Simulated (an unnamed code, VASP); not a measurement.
**One calculation of Cl, two programs**

```
Cl
1.0
     3.29222   -2.03432    0.00000
     3.29222    2.03432    0.00000
     0.00000    0.00000    8.09877
Cl
4
Direct
  0.87565 0.12435 0.10880
  0.62435 0.37565 0.60880
  0.12435 0.87565 0.89120
  0.37565 0.62435 0.39120
```

Alike in both runs: task relaxation of cell and atoms; functional PBEsol; k mesh 8 × 8 × 4; occupations gaussian, width 0.02 eV; no spin polarisation.

|  | VASP | unnamed code |
| --- | --- | --- |
| version | VASP 6.6.1 | unnamed code |
| potentials or method | VASP PAW PBE potentials, release 64 (Cl) | scalar-relativistic, plane waves, PAW |
| plane-wave cutoff (eV) | 600 | 420 |
| valence electrons in the cell | 28 | 28 |

|  | VASP | unnamed code | unnamed code less VASP |
| --- | --- | --- | --- |
| gap on the k mesh at the Fermi level, each at its own relaxed structure (eV) | 2.13 | 2.02 | -0.104 |
| relaxed volume (Å³/atom) | 27.00 | 26.93 | -0.068 |
| relaxed length of the cell vector where the two differ most in proportion (Å) | 8.044 | 7.999 | -0.0444 |

VASP's potentials were made for PBE, not for PBEsol.

Time and hardware:

- unnamed code: 63 s of wall time on 1 thread of an Arm Neoverse V1, started by `dft run input.yaml --threads 1 --pin off --max-ram 2560MiB --backend cpu --events-out ev --progress --plain --runs-dir out`.

Each run was timed once on a host shared with other jobs, which can slow it. The unnamed code's time covers its whole relaxation, of 9 steps. The unnamed code was a development build. These times show the scale of the cost.
